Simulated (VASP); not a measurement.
A run of VASP 6.6.1:

File INCAR:

```
PREC     = Accurate       # precision mode
ENCUT    = 400            # plane-wave cutoff, eV
EDIFF    = 1E-6           # SCF threshold, eV
ISMEAR   = -1             # smearing method
SIGMA    = 0.02           # smearing width, eV
LREAL    = False          # projectors in reciprocal space
LASPH    = True           # aspherical terms in the spheres
NELM     = 120            # most SCF steps
ALGO     = Normal         # electronic algorithm
ISIF     = 2              # what is computed and relaxed
LWAVE    = False          # write WAVECAR
LCHARG   = False          # write CHGCAR
NBANDS   = 48             # bands
GGA_COMPAT= False
```

The input KPOINTS:

```
regular mesh
0
Gamma
  2 2 2
```

The input POSCAR:

```
Si
1.0
    0.0000000000      5.4300000000      5.4300000000
    5.4300000000      0.0000000000      5.4300000000
    5.4300000000      5.4300000000      0.0000000000
Si
17
Direct
    0.0025373849      0.0052966851     -0.0104867403
    0.1114646409      0.1315550645      0.1252493554
   -0.0315657459      0.0164425414      0.4985771639
    0.1232778085      0.1356700737      0.6176407919
    0.0025380295      0.5024673112     -0.0104676796
    0.1336863720      0.6336235727      0.0988896869
    0.0094211786      0.5093602210      0.4716826888
    0.1233085635      0.6231901473      0.6176638122
    0.4797290976     -0.0203587477      0.0607780847
    0.6316131676      0.1315516575      0.1252496317
    0.5164189687      0.0164125230      0.4985813996
    0.6065079190      0.1063351750      0.6804987109
    0.5053499079      0.5024677716     -0.0104712707
    0.6316279926      0.6113771639      0.1252526703
    0.5165423573      0.4682506446      0.4985683241
    0.6357234807      0.6231827808      0.6176597606
    0.3348162063      0.8346395948      0.4955766114
```

Potentials or basis: VASP PAW LDA potentials, release 64 (Si).

Command:

```bash
$ cat potpaw_LDA.64/Si/POTCAR > POTCAR
$ mpirun -np 1 vasp_std > vasp.out
```

Hardware: 1 thread of Intel(R) Xeon(R) 6975P-C (Granite Rapids) (shared host).

Problem. How long does it take, and how much memory?

Solution. It took 60 s on 1 thread of Intel(R) Xeon(R) 6975P-C (Granite Rapids), with other jobs on the host, peak memory 0.27 GiB. Counts: scf iterations 13, k points 8.
